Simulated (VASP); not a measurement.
# CoPdO2 (R-3m) in VASP: settings compared, part 2 of 2

VASP 6.6.1. Earlier steps stand in the parts before.

### 4 Single point, BLYP+D3(BJ)+U, collinear spin, zero start (10.11 Å³/atom)

This run uses another cell than the first one, of 10.11 Å³/atom.

The input, INCAR:

```
PREC = Accurate
ENCUT = 700
EDIFF = 1E-6
ISMEAR = 0
SIGMA = 0.05
LREAL = F
LASPH = T
NELM = 200
ALGO = Normal
ISIF = 2
LWAVE = F
LCHARG = F
ISPIN = 2
MAGMOM = 0 0 0 0
LORBIT = 11
LMAXMIX = 4
LDAU = T
LDAUTYPE = 2
LDAUL = 2 -1 -1
LDAUU = 3.3 0 0
LDAUJ = 0 0 0
LDAUPRINT = 1
GGA = B5
ALDAX = 1.0
AGGAX = 1.0
AGGAC = 1.0
ALDAC = 0.0
IVDW = 12
VDW_S6 = 1.0
VDW_S8 = 2.6996
VDW_A1 = 0.4298
VDW_A2 = 4.2359
NBANDS = 36
GGA_COMPAT = F
```

The input, KPOINTS:

```
regular mesh
0
Gamma
  10 10 10
```

The input, POSCAR:

```
CoPdO2
1.0
    1.4043922454      0.8108262411      5.9208029582
   -1.4043922454      0.8108262411      5.9208029582
    0.0000000000     -1.6216524817      5.9208029583
Co Pd O
1 1 2
Direct
    0.5000000000      0.5000000000      0.5000000000
    0.0000000000      0.0000000000      0.0000000000
    0.1115884184      0.1115884184      0.1115884184
    0.8884115816      0.8884115816      0.8884115816
```

Potentials or basis: VASP PAW PBE potentials, release 64 (Co_sv, Pd_sv_GW, O).

Launch:

```sh
$ cat potpaw_PBE.64/Co_sv/POTCAR potpaw_PBE.64/Pd_sv_GW/POTCAR potpaw_PBE.64/O/POTCAR > POTCAR
$ mpirun -np 1 vasp_std > vasp.out
```

OUTCAR:

```text
PREC = Accurate
   ENCUT = 700
   EDIFF = 1E-6
   ISMEAR = 0
   LREAL = F
   LASPH = T
   NELM = 200
   ISIF = 2
   ISPIN = 2
   LORBIT = 11
   GGA = B5
   IVDW = 12
 IVDW          = 12

 ion  position               nearest neighbor table
   1  0.500  0.500  0.500-   3 1.89   4 1.89   3 1.89   3 1.89   4 1.89   4 1.89
   2  0.000  0.000  0.000-   3 1.98   4 1.98
   3  0.112  0.112  0.112-   1 1.89   1 1.89   1 1.89   2 1.98
   4  0.888  0.888  0.888-   1 1.89   1 1.89   1 1.89   2 1.98

  LATTYP: Found a trigonal (rhomboedric) cell.
 ALAT       =     6.1388650777
 COS(alpha) =     0.8953279658

  Lattice vectors:

 A1 = (   1.4043922454,   0.8108262411,   5.9208029582)
 A2 = (  -1.4043922454,   0.8108262411,   5.9208029582)
 A3 = (   0.0000000000,  -1.6216524817,   5.9208029583)

Analysis of symmetry for initial positions (statically):
[... 2075 lines left out ...]

 E8    (eV) :    -1.7932

  FORCE on cell =-STRESS in cart. coord.  units (eV):
  Direction    XX          YY          ZZ          XY          YZ          ZX
  --------------------------------------------------------------------------------------
  -------------------------------------------------------------------------------------
  Total       2.06698     2.06698     2.31719    -0.00000    -0.00000     0.00000
  in kB      81.86507    81.86507    91.77489    -0.00000    -0.00000     0.00000
  external pressure =       85.17 kB  Pullay stress =        0.00 kB

 VOLUME and BASIS-vectors are now :
 -----------------------------------------------------------------------------
  energy-cutoff  :      700.00
  volume of cell :       40.45
      direct lattice vectors                 reciprocal lattice vectors
     1.404392245  0.810826241  5.920802958     0.356025891  0.205551644  0.056298670
    -1.404392245  0.810826241  5.920802958    -0.356025891  0.205551644  0.056298670
     0.000000000 -1.621652482  5.920802958     0.000000000 -0.411103288  0.056298670

 POSITION                                       TOTAL-FORCE (eV/Angst)
 -----------------------------------------------------------------------------------
      0.00000      0.00000      8.88120         0.000000     -0.000000     -0.000000
      0.00000      0.00000      0.00000         0.000000     -0.000000     -0.000000
      0.00000      0.00000      1.98208         0.000000      0.000000      0.080092
      0.00000      0.00000     15.78033         0.000000     -0.000000     -0.080092
 -----------------------------------------------------------------------------------
    total drift:                                0.000000      0.000000      0.000000

  FREE ENERGIE OF THE ION-ELECTRON SYSTEM (eV)
  ---------------------------------------------------
  free  energy   TOTEN  =       -22.6303009451 eV

  energy  without entropy=      -22.6271689849  energy(sigma->0) =      -22.62873497

 total charge

# of ion       s       p       d       f       tot
--------------------------------------------------
    1        2.210   6.146   6.712   0.000  15.068
    2        2.158   6.090   7.400   0.022  15.671
    3        1.546   3.507   0.000   0.000   5.054
    4        1.546   3.507   0.000   0.000   5.054
--------------------------------------------------
tot          7.460  19.251  14.112   0.022  40.846

 magnetization (x)

# of ion       s       p       d       f       tot
--------------------------------------------------
    1       -0.000  -0.000  -0.000   0.000  -0.000
    2       -0.000  -0.000  -0.000  -0.000  -0.000
    3       -0.000  -0.000   0.000   0.000  -0.000
    4       -0.000  -0.000   0.000   0.000  -0.000
--------------------------------------------------
tot         -0.000  -0.000  -0.000  -0.000  -0.000
```

OSZICAR:

```text
N       E                     dE             d eps       ncg     rms          rms(c)
DAV:   1     0.984241444606E+03    0.98424E+03   -0.30359E+04 21452   0.321E+03
DAV:   2     0.657935872753E+02   -0.91845E+03   -0.86152E+03 23144   0.100E+03
[... 14 lines left out ...]
DAV:  17    -0.200678184155E+02    0.42896E-03   -0.13909E-04 31344   0.268E-01    0.145E-01
DAV:  18    -0.200674744291E+02    0.34399E-03   -0.21214E-04 29352   0.319E-01    0.817E-02
DAV:  19    -0.200673898378E+02    0.84591E-04   -0.15172E-04 30260   0.213E-01    0.333E-02
DAV:  20    -0.200673912144E+02   -0.13766E-05   -0.44794E-05 30176   0.119E-01    0.148E-02
DAV:  21    -0.200673882471E+02    0.29673E-05   -0.13700E-05 26084   0.723E-02    0.744E-03
DAV:  22    -0.200673885116E+02   -0.26453E-06   -0.10558E-06 13448   0.193E-02
   1 F= -.22630301E+02 E0= -.22628735E+02  d E =-.313196E-02  mag=    -0.0000
```

Run time: 35 min. Hardware: 1 thread of Intel Xeon 6975P-C (Granite Rapids), shared host; peak memory 0.8 GiB.

What came out:

```
Free energy                                           : -22.6303 eV
Pressure                                              : 8.5 GPa
Largest force                                         : 0.080 eV/Å
Net moment                                            : 0.00 μB per cell
Valence electrons inside the program's atomic spheres : Co 15.07; Pd 15.67; O 5.05
Dispersion energy per atom                            : -0.641 eV
```

Forces on the atoms (eV/Å):
```
Co   0.000  0.000  0.000
Pd   0.000  0.000  0.000
O    0.000  0.000  0.080
O    0.000  0.000 -0.080
```

Eigenvalues of the final occupation matrices:
| site | spin | trace | eigenvalues |
| --- | --- | --- | --- |
| site 1 d | 1 | 3.37 | 0.31 0.31 0.92 0.92 0.92 |
| site 1 d | 2 | 3.37 | 0.31 0.31 0.92 0.92 0.92 |

Caveat: the cell stands under pressure; no moment was typed at the start, so none could form; the PAW data sets were made with another functional, which shifts forces and pressure a little.

### 5 Single point, BLYP+D3(BJ)+U, collinear spin

This run uses another cell than the first one, of 10.44 Å³/atom.

The input, INCAR:

```
  PREC = Accurate
  ENCUT = 700
  EDIFF = 1E-6
  ISMEAR = 0
  SIGMA = 0.05
  LREAL = F
  LASPH = T
  NELM = 200
  ALGO = Normal
  ISIF = 2
  LWAVE = F
  LCHARG = F
  ISPIN = 2
  MAGMOM = 0.05 0.05 0 0
  LORBIT = 11
  LMAXMIX = 4
  LDAU = T
  LDAUTYPE = 2
  LDAUL = 2 -1 -1
  LDAUU = 3.3 0 0
  LDAUJ = 0 0 0
  LDAUPRINT = 1
  GGA = B5
  ALDAX = 1.0
  AGGAX = 1.0
  AGGAC = 1.0
  ALDAC = 0.0
  IVDW = 12
  VDW_S6 = 1.0
  VDW_S8 = 2.6996
  VDW_A1 = 0.4298
  VDW_A2 = 4.2359
  NBANDS = 36
  GGA_COMPAT = F
```

KPOINTS is that of step 4.

The input, POSCAR:

```
CoPdO2
1.0
    1.4232529685      0.8217154845      5.9536950848
   -1.4232529685      0.8217154845      5.9536950848
    0.0000000000     -1.6434309690      5.9536950848
Co Pd O
1 1 2
Direct
    0.5000000000      0.5000000000      0.5000000000
    0.0000000000      0.0000000000      0.0000000000
    0.1119750639      0.1119750639      0.1119750639
    0.8880249361      0.8880249361      0.8880249361
```

Launch:

```sh
$ cat potpaw_PBE.64/Co_sv/POTCAR potpaw_PBE.64/Pd_sv_GW/POTCAR potpaw_PBE.64/O/POTCAR > POTCAR
$ mpirun -np 1 vasp_std > vasp.out
```

Run time: 41 min. Hardware: 1 thread of Intel Xeon 6975P-C (Granite Rapids), shared host; peak memory 0.85 GiB.

The run converged. Its results:

```
Free energy                                           : -22.6756 eV
Pressure                                              : 1.5 GPa
Largest force                                         : 0.074 eV/Å
Net moment                                            : 0.00 μB per cell
Valence electrons inside the program's atomic spheres : Co 15.04; Pd 15.65; O 5.03
Dispersion energy per atom                            : -0.620 eV
```

Forces on the atoms (eV/Å):
```
Co   0.000  0.000  0.000
Pd   0.000  0.000  0.000
O    0.000  0.000  0.074
O    0.000  0.000 -0.074
```

Stress tensor (GPa, compression positive):
```
1.19 0.00 0.00
0.00 1.19 0.00
0.00 0.00 2.17
```

Levels at points of the mesh, in eV from the Fermi level:
Spin up:
```csv
k point,band 20,band 21,band 22,band 23,band 24,band 25,band 26,band 27,band 28,band 29
"(0.00, 0.00, 0.00)",-2.51,-2.51,-2.20,-1.46,-1.46,2.41,2.41,3.11,6.80,9.47
"(0.50, 0.00, 0.00)",-2.13,-2.00,-1.29,-0.37,0.88,1.79,2.10,3.70,8.49,10.92
"(0.50, 0.50, 0.00)",-2.37,-1.80,-1.71,-0.37,0.42,2.32,2.37,3.74,9.18,10.09
"(0.50, 0.50, 0.50)",-2.54,-2.54,-1.68,-0.71,-0.71,2.15,2.15,4.31,5.62,9.66
```
Spin down:
```
           k point  band 22  band 23  band 24  band 25  band 26  band 27
(0.00, 0.00, 0.00)    -2.20    -1.46    -1.46     2.41     2.41     3.11
(0.50, 0.00, 0.00)    -1.28    -0.37     0.88     1.79     2.10     3.70
(0.50, 0.50, 0.00)    -1.71    -0.37     0.43     2.32     2.37     3.74
(0.50, 0.50, 0.50)    -1.68    -0.71    -0.71     2.15     2.15     4.31
```

Eigenvalues of the final occupation matrices:
```csv
site,spin,trace,eigenvalues
site 1 d,1,3.36,0.30 0.30 0.92 0.92 0.92
site 1 d,2,3.36,0.30 0.30 0.92 0.92 0.92
```

Caveat: the PAW data sets were made with another functional, which shifts forces and pressure a little.

### 6 The runs side by side

```csv
level,spin,cell,gap on the mesh (eV),pressure (GPa),moment (μB),largest force (eV/Å)
PBE+D3(BJ)+U,"collinear, zero start","a = 6.153 Å, angles 26.8°, 4 atoms, atomic positions A",none,-1.6,0.00,0.09
revPBE+D3(BJ)+U,"collinear, zero start","a = 6.203 Å, angles 26.9°, 4 atoms, atomic positions B",none,-7.9,0.00,0.07
BLYP+D3(BJ)+U,"collinear, zero start","a = 6.139 Å, angles 26.4°, 4 atoms, atomic positions C",none,8.5,0.00,0.08
BLYP+D3(BJ)+U,collinear,"a = 6.176 Å, angles 26.6°, 4 atoms, atomic positions D",none,1.5,0.00,0.07
```

Alike in all rows: task single point; potentials or basis VASP PAW PBE potentials, release 64 (Co_sv, Pd_sv_GW, O); Co d U = 3.3 eV; k mesh 10 × 10 × 10; cutoff (eV) 700; smearing gaussian 0.05 eV.

Caveats: no moment was typed at the start, so none could form (at least some runs); the PAW data sets were made with another functional, which shifts forces and pressure a little (at least some runs); three body term missing (at least some runs); the cell stands under tension (at least some runs); the cell stands under pressure (at least some runs).

Total energies depend on the potentials used, so only differences within one code and one set of settings carry meaning.
